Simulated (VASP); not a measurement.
# B3F (Pm-3m) in VASP: relaxation of cell and atoms with PBE

Aim: the relaxation of cell and atoms of B3F with PBE.

Program: VASP 6.6.1. These are calculated values, not measurements. Logs are shortened: lines on timing, memory, paths and dates and some standing lists are left out, and cuts for length are marked.

## 1. The cell of the first run

The structure is cubic, space group Pm-3m (No. 221). Conventional cell: a = 3.189 Å, b = 3.189 Å, c = 3.189 Å, α = 90.00°, β = 90.00°, γ = 90.00°. Within 3.0 Å of B (site symmetry 4/mmm) lie 8 B at 2.26 Å and 4 F at 2.26 Å. Within 3.0 Å of F (site symmetry m-3m) lie 12 B at 2.26 Å.

## 2. Relaxation of cell and atoms, PBE

Input file INCAR:

```
SYSTEM = B3F
PREC = Accurate ; ENCUT = 600
EDIFF = 1E-7 ; ISMEAR = 0
SIGMA = 0.1 ; LREAL = .FALSE.
LASPH = .TRUE. ; NELM = 120
ALGO = Normal ; ISIF = 3
LWAVE = .FALSE. ; LCHARG = .FALSE.
GGA = PE ; IBRION = 2
NSW = 100 ; EDIFFG = -0.01
GGA_COMPAT = .FALSE. ; NELMIN = 4
```

Input file KPOINTS:

```
regular mesh
0
G
  14 14 14
  0 0 0
```

Input file POSCAR:

```
B3F
1.0
    3.1894028104      0.0000000000      0.0000000000
    0.0000000000      3.1894028104      0.0000000000
    0.0000000000      0.0000000000      3.1894028104
B F
3 1
Direct
    0.0000000000      0.5000000000      0.5000000000
    0.5000000000      0.0000000000      0.5000000000
    0.5000000000      0.5000000000      0.0000000000
    0.0000000000      0.0000000000      0.0000000000
```

Potentials or basis: VASP PAW PBE potentials, release 64 (B, F).

On the command line:

```
> cat potpaw_PBE.64/B/POTCAR potpaw_PBE.64/F/POTCAR > POTCAR
> mpirun -np 1 vasp_std > vasp.out
```

OUTCAR:

```text
SYSTEM = B3F
   PREC = Accurate
   ENCUT = 600
   EDIFF = 1E-7
   ISMEAR = 0
   LREAL = .FALSE.
   LASPH = .TRUE.
   NELM = 120
   ISIF = 3
   GGA = PE
   IBRION = 2
   NSW = 100
   EDIFFG = -0.01
   NELMIN = 4

 ion  position               nearest neighbor table
   1  0.000  0.500  0.500-
   2  0.500  0.000  0.500-
   3  0.500  0.500  0.000-
   4  0.000  0.000  0.000-

  LATTYP: Found a simple cubic cell.
 ALAT       =     3.1894028104

  Lattice vectors:

 A1 = (   3.1894028104,   0.0000000000,   0.0000000000)
 A2 = (   0.0000000000,   3.1894028104,   0.0000000000)
 A3 = (   0.0000000000,   0.0000000000,   3.1894028104)

Analysis of symmetry for initial positions (statically):
=====================================================================
 Subroutine PRICEL returns:
 Original cell was already a primitive cell.

 Routine SETGRP: Setting up the symmetry group for a
 simple cubic supercell.

 Subroutine GETGRP returns: Found 48 space group operations
 (whereof 48 operations were pure point group operations)
 out of a pool of 48 trial point group operations.

The static configuration has the point symmetry O_h .

Analysis of symmetry for dynamics (positions and initial velocities):
=====================================================================
 Subroutine PRICEL returns:
 Original cell was already a primitive cell.

 Routine SETGRP: Setting up the symmetry group for a
 simple cubic supercell.

 Subroutine GETGRP returns: Found 48 space group operations
 (whereof 48 operations were pure point group operations)
 out of a pool of 48 trial point group operations.

The dynamic configuration has the point symmetry O_h .

 Subroutine INISYM returns: Found 48 space group operations
 (whereof 48 operations are pure point group operations),
 and found     1 'primitive' translations

----------------------------------------------------------------------------------------

                                     Primitive cell

  volume of cell :      32.4435

  direct lattice vectors                    reciprocal lattice vectors
     3.189402810  0.000000000  0.000000000     0.313538320  0.000000000  0.000000000
     0.000000000  3.189402810  0.000000000     0.000000000  0.313538320  0.000000000
     0.000000000  0.000000000  3.189402810     0.000000000  0.000000000  0.313538320

  length of vectors
     3.189402810  3.189402810  3.189402810     0.313538320  0.313538320  0.313538320

  position of ions in fractional coordinates (direct lattice)
     0.000000000  0.500000000  0.500000000
     0.500000000  0.000000000  0.500000000
     0.500000000  0.500000000  0.000000000
     0.000000000  0.000000000  0.000000000

  ion indices of the primitive-cell ions
   primitive index   ion index
                 1           1
                 2           2
                 3           3
                 4           4

----------------------------------------------------------------------------------------

 KPOINTS: regular mesh

Automatic generation of k-mesh.
 Grid dimensions read from file:
 generate k-points for:   14   14   14

 Generating k-lattice:

  Cartesian coordinates                     Fractional coordinates (reciprocal lattice)
     0.022395594  0.000000000  0.000000000     0.071428571  0.000000000  0.000000000
     0.000000000  0.022395594  0.000000000     0.000000000  0.071428571  0.000000000
     0.000000000  0.000000000  0.022395594     0.000000000  0.000000000  0.071428571

  Length of vectors
     0.022395594  0.022395594  0.022395594

  Shift w.r.t. Gamma in fractional coordinates (k-lattice)
     0.000000000  0.000000000  0.000000000

 Subroutine IBZKPT returns following result:
 ===========================================

 Found    120 irreducible k-points:

 Following reciprocal coordinates:
            Coordinates               Weight
  0.000000  0.000000  0.000000      1.000000
  0.071429  0.000000  0.000000      6.000000
  0.142857  0.000000  0.000000      6.000000
  0.214286  0.000000  0.000000      6.000000
  0.285714  0.000000  0.000000      6.000000
  0.357143  0.000000  0.000000      6.000000
[... 16 lines left out ...]
  0.285714  0.214286  0.000000     24.000000
  0.357143  0.214286  0.000000     24.000000
 [... further k-points ...]
   k-points           NKPTS =    120   k-points in BZ     NKDIM =    120   number of bands    NBANDS=     12
   number of dos      NEDOS =    301   number of ions     NIONS =      4
   total plane-waves  NPLWV =  21952
   dimension x,y,z NGX =    28 NGY =   28 NGZ =   28
   dimension x,y,z NGXF=    56 NGYF=   56 NGZF=   56
   ions per type =               3   1
   NGX,Y,Z   is equivalent  to a cutoff of  14.59, 14.59, 14.59 a.u.
   NGXF,Y,Z  is equivalent  to a cutoff of  29.19, 29.19, 29.19 a.u.
 SYSTEM =  B3F
   PREC   = accura    normal or accurate (medium, high low for compatibility)
   ISTART =      0    job   : 0-new  1-cont  2-samecut
   ICHARG =      2    charge: 1-file 2-atom 10-const
   ISPIN  =      1    spin polarized calculation?
   LNONCOLLINEAR =      F non collinear calculations
   LSORBIT =      F    spin-orbit coupling
   LASPH  =      T    aspherical Exc in radial PAW
   ENCUT  =  600.0 eV  44.10 Ry    6.64 a.u.   6.37  6.37  6.37*2*pi/ulx,y,z
   NELM   =    120;   NELMIN=  4; NELMDL= -5     # of ELM steps
   EDIFF  = 0.1E-06   stopping-criterion for ELM
   LREAL  =      F    real-space projection
   EDIFFG = -.1E-01   stopping-criterion for IOM
   NSW    =    100    number of steps for IOM
   IBRION =      2    ionic relax: 0-MD 1-quasi-New 2-CG
   NFREE  =      1    steps in history (QN), initial steepest desc. (CG)
   ISIF   =      3    stress and relaxation
   ISYM   =      2    0-nonsym 1-usesym 2-fastsym
   POTIM  = 0.5000    time-step for ionic-motion
   TEBEG  =    0.0;   TEEND  =   0.0 temperature during run
   PSTRESS=    0.0 pullay stress
   NELECT =      16.0000    total number of electrons
   NUPDOWN=      -1.0000    fix difference up-down
   EMIN   =  10.00;   EMAX   =-10.00  energy-range for DOS
   EFERMI =   0.00;   METHOD = LEGACY
   ISMEAR =     0;   SIGMA  =   0.10  broadening in eV -4-tet -1-fermi 0-gaus
   EFERMI_NEDOS =   21; number of points for ismear=-14 and -15
   IALGO  =     38    algorithm
   IMIX   =      4    mixing-type and parameters
     AMIX     =   0.40;   BMIX     =  1.00
     AMIX_MAG =   1.60;   BMIX_MAG =  1.00
  volume/ion in A,a.u.               =       8.11        54.73
  Fermi-wavevector in a.u.,A,eV,Ry     =   1.293418  2.444205 22.761584  1.672929
  Thomas-Fermi vector in A             =   2.425064
   LORBIT       =      0    0 simple, 1 ext, 2 COOP (PROOUT), +10 PAW based schemes
   GGA     = PE    functional components
   LHFCALC =     F    Hartree Fock is set to
   AEXX    =    0.0000 exact exchange contribution
   IVDW    =     0    specifies the selected vdW correction
   LEPSILON=     F    determine dielectric tensor
   LRPA    =     F    only Hartree local field effects (RPA)
 conjugate gradient relaxation of ions
 non-spin polarized calculation
 Gauss-broadening in eV      SIGMA  =   0.10
  energy-cutoff  :      600.00
  volume of cell :       32.44
 maximum number of plane-waves:      1108
 NGX is ok and might be reduce to    28

 number of electron      15.9999991 magnetization

 Free energy of the ion-electron system (eV)
  ---------------------------------------------------
  ext. energy  EPLUGINS =         0.00000000
  ---------------------------------------------------
  free energy    TOTEN  =       -15.00062409 eV

  energy without entropy =      -14.99711731  energy(sigma->0) =      -14.99887070

 E-fermi :   5.4778     XC(G=0): -11.6955

 val. band max:        5.4629524909   @ k =   0.5000   0.3571   0.2857
 cond. band min:       5.4936709714   @ k =   0.2857   0.2857   0.0000
 fundamental gap:      0.0307184805
 Fermi energy:         5.4778431061

 k-point     1 :       0.0000    0.0000    0.0000
  band No.  band energies     occupation
      1     -19.1427      2.00000
      2      -5.6655      2.00000
      3      -1.3362      2.00000
      4      -1.3362      2.00000
      5      -1.3362      2.00000
      6       5.2778      1.99533
      7       5.2778      1.99533
      8       5.2778      1.99533
      9       5.8969      0.00000
     10       5.8969      0.00000
     11      11.3508      0.00000
     12      11.3508      0.00000

 k-point     2 :       0.0714    0.0000    0.0000
  band No.  band energies     occupation
      1     -19.1328      2.00000
      2      -5.6875      2.00000
      3      -1.3808      2.00000
      4      -1.3011      2.00000
      5      -1.3011      2.00000
      6       4.7545      2.00000
      7       5.2669      1.99715
      8       5.2669      1.99715
      9       5.9392      0.00000
     10       6.4887      0.00000
     11      11.2214      0.00000
     12      11.2226      0.00000

 k-point     3 :       0.1429    0.0000    0.0000
  band No.  band energies     occupation
      1     -19.1049      2.00000
      2      -5.7543      2.00000
      3      -1.4848      2.00000
      4      -1.1993      2.00000
      5      -1.1993      2.00000
      6       4.0546      2.00000
      7       5.2297      1.99955
      8       5.2297      1.99955
      9       6.0658      0.00000
     10       7.3836      0.00000
     11      10.8666      0.00000
     12      10.8837      0.00000
[... 286 lines left out ...]
 k-point    23 :       0.2857    0.2143    0.0000
  band No.  band energies     occupation
      1     -18.9465      2.00000
      2      -5.7184      2.00000
      3      -2.8121      2.00000
      4      -0.6229      2.00000
      5       0.2358      2.00000
      6       1.5587      2.00000
      7       4.1862      2.00000
      8       5.3218      1.97265
      9       7.1964      0.00000
     10       8.4619      0.00000
     11       9.4014      0.00000
     12      10.9557      0.00000

 k-point    24 :       0.3571    0.2143    0.0000
  band No.  band energies     occupation
      1     -18.9068      2.00000
      2      -5.7217      2.00000
      3      -2.8962      2.00000
      4      -0.4654      2.00000
      5       0.4943      2.00000
      6       0.9409      2.00000
      7       4.1813      2.00000
      8       5.3410      1.94709
      9       6.7925      0.00000
     10       8.7878      0.00000
     11       9.1277      0.00000
     12      11.1961      0.00000

 [... further k-points ...]
[... 5 lines left out ...]
  --------------------------------------------------------------------------------------
  -------------------------------------------------------------------------------------
  Total       -0.0144909     -0.0144909     -0.0144909     -0.0000000      0.0000000     -0.0000000
  in kB       -0.7156103     -0.7156103     -0.7156103     -0.0000000      0.0000000     -0.0000000
  external PRESSURE =      -0.7156103 kB  Pullay stress =       0.0000000 kB

 VOLUME and BASIS-vectors are now :
 -----------------------------------------------------------------------------
  energy-cutoff  :      600.00
  volume of cell :       32.44
      direct lattice vectors                 reciprocal lattice vectors
     3.189402810  0.000000000  0.000000000     0.313538320  0.000000000  0.000000000
     0.000000000  3.189402810  0.000000000     0.000000000  0.313538320  0.000000000
     0.000000000  0.000000000  3.189402810     0.000000000  0.000000000  0.313538320

 POSITION                                       TOTAL-FORCE (eV/Angst)
 -----------------------------------------------------------------------------------
      0.00000      1.59470      1.59470         0.000000      0.000000      0.000000
      1.59470      0.00000      1.59470         0.000000      0.000000      0.000000
      1.59470      1.59470      0.00000         0.000000      0.000000      0.000000
      0.00000      0.00000      0.00000         0.000000      0.000000      0.000000
 -----------------------------------------------------------------------------------
    total drift:                               -0.000000     -0.000000     -0.000000

  FREE ENERGIE OF THE ION-ELECTRON SYSTEM (eV)
  ---------------------------------------------------
  free  energy   TOTEN  =       -15.0006240890 eV

  energy  without entropy=      -14.9971173133  energy(sigma->0) =      -14.99887070

 reached required accuracy - stopping structural energy minimisation
```

It took 56 s on 1 thread of Intel Xeon (Emerald Rapids), shared host; peak memory 0.19 GiB.

What came out:

| Property | Result |
| --- | --- |
| Free energy | -15.0006 eV |
| Pressure after relaxing | -0.1 GPa |
| Band gap on the k mesh | zero (bands 8 and 9 overlap by 1.07 eV) |

Final structure:
```
B F
1.0
     3.18940    0.00000    0.00000
     0.00000    3.18940    0.00000
     0.00000    0.00000    3.18940
B F
3 1
Direct
  0.00000 0.50000 0.50000
  0.50000 0.00000 0.50000
  0.50000 0.50000 0.00000
  0.00000 0.00000 0.00000
```

Levels at points of the mesh, in eV from the Fermi level:
```csv
k point,band 6,band 7,band 8,band 9,band 10,band 11
"(0.00, 0.00, 0.00)",-0.20,-0.20,-0.20,0.42,0.42,5.87
"(0.50, 0.00, 0.00)",-3.71,-0.75,-0.75,2.26,2.61,3.98
"(0.50, 0.50, 0.00)",-2.74,-1.37,-1.37,2.31,2.62,2.62
"(0.50, 0.50, 0.50)",-4.07,-4.07,-4.07,1.21,1.21,1.21
```

Caveat: the relaxation stopped at its first step, so nothing moved.

The gap in the log of VASP goes by the Fermi energy; the results here count the filled bands.